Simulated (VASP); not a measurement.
A run of VASP 6.6.1 is set up as follows.

File INCAR:

```
  ALGO = Normal
  EDIFF = 1E-6
  ENCUT = 600
  GGA = PE
  GGA_COMPAT = False
  ISIF = 2
  ISMEAR = 0
  LASPH = True
  LCHARG = False
  LREAL = False
  LWAVE = False
  NBANDS = 19
  NELM = 120
  PREC = Accurate
  SIGMA = 0.01
```

The input KPOINTS:

```
k-points
0
Gamma
  8 8 8
```

File POSCAR:

```
ZrO2
1.0
    0.0000000000      2.5219187124      2.5219187124
    2.5219187124      0.0000000000      2.5219187124
    2.5219187124      2.5219187124      0.0000000000
Zr O
1 2
Direct
    0.0000000000      0.0000000000      0.0000000000
    0.2500000000      0.2500000000      0.2500000000
    0.7500000000      0.7500000000      0.7500000000
```

Potentials or basis: VASP PAW PBE potentials, release 64 (Zr_sv, O).

Launch:

```console
$ cat potpaw_PBE.64/Zr_sv/POTCAR potpaw_PBE.64/O/POTCAR > POTCAR
$ mpirun -np 1 vasp_std > vasp.out
```

(1) Predict the band gap on the k mesh.

(2) Predict the pressure.

## Answers

(1) 3.43 eV (least direct gap 3.90 eV).

(2) 11.1 GPa.

Caveat: the cell stands under pressure.

Cost: the PBE single point behind this (3 atoms in its input) took 23 s of wall time on one MPI rank of Intel Xeon 8259CL. The host was shared with other jobs.
